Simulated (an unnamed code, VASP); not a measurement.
Ti3H in VASP and in the unnamed code

The input INCAR:

```
PREC = Accurate
ENCUT = 520
EDIFF = 1E-6
ISMEAR = 0
SIGMA = 0.1
LREAL = F
LASPH = T
NELM = 100
ALGO = Normal
ISIF = 2
LWAVE = F
LCHARG = F
LDIPOL = T
IDIPOL = 3
DIPOL = 0.5 0.5 0.334
GGA = PE
NBANDS = 26
```

KPOINTS

```
regular mesh
0
Gamma
  10 10 1
```

File POSCAR:

```
Ti3H
1.0
    2.8193504947      0.0000000000      0.0000000000
   -0.9397834982      2.6581091378      0.0000000000
    0.0000000000      0.0000000000     21.3259744853
Ti H
3 1
Direct
    0.5000000000      0.5000000000      0.1875646997
    0.0000000000      0.0000000000      0.2892724347
    0.5000000000      0.5000000000      0.3904147260
    0.5000000000      0.5000000000      0.4696608116
```

Input for the unnamed code:

```yaml
crystal:
  lattice:
    - [2.8193504947, 0.0, 0.0]
    - [-0.9397834982, 2.6581091378, 0.0]
    - [0.0, 0.0, 21.3259744853]
  atoms:
    - { symbol: Ti, position: [0.5, 0.5, 0.1875646997] }
    - { symbol: Ti, position: [0.0, 0.0, 0.2892724347] }
    - { symbol: Ti, position: [0.5, 0.5, 0.390414726] }
    - { symbol: H, position: [0.5, 0.5, 0.4696608116] }
basis:
  ecutwfc: 420
kpoints:
  mp_grid: { grid: [10, 10, 1] }
hamiltonian:
  xc: pbe
scf:
  occupations: { method: gaussian, width: 0.1 }
output:
  forces: true
  eigenvalues: true
  write_density: true
  write_potential: true
  elf: true
  volumetric_format: npy
efield:
  axis: 3
  dipole_correction: true
  ramp_width: 0.04
```

Alike in both runs: task single point; functional PBE; k mesh 10 × 10 × 1; occupations gaussian, width 0.1 eV; no spin polarisation.

```csv
,VASP,unnamed code
version,VASP 6.6.1,unnamed code
potentials or method,"VASP PAW PBE potentials, release 64 (Ti_sv, H)","scalar-relativistic, plane waves, PAW"
plane-wave cutoff (eV),520,420
valence electrons in the cell,37,37
```

```tsv
	VASP	unnamed code	unnamed code less VASP
gap on the k mesh at the Fermi level (eV)	none	none	-
rms of the force components (eV/Å)	0.211	0.213	+0.0015
```

Atom by atom the forces differ by 0.005 eV/Å (rms over components). A gap of «none» marks a metal or a gap that the smearing closes. The unnamed code's warnings: xc potential rough in thin density.

Run times:

- unnamed code: 9.8 s of wall time on 1 thread of an Intel Xeon Platinum 8488C (Sapphire Rapids), started by `dft run input.yaml --threads 1 --pin off --max-ram 3072MiB --backend cpu --events-out ev --progress --plain --runs-dir out`.

Each run was timed once on a host shared with other jobs, which can slow it. A time includes anything else that the run computed. The unnamed code was a development build.
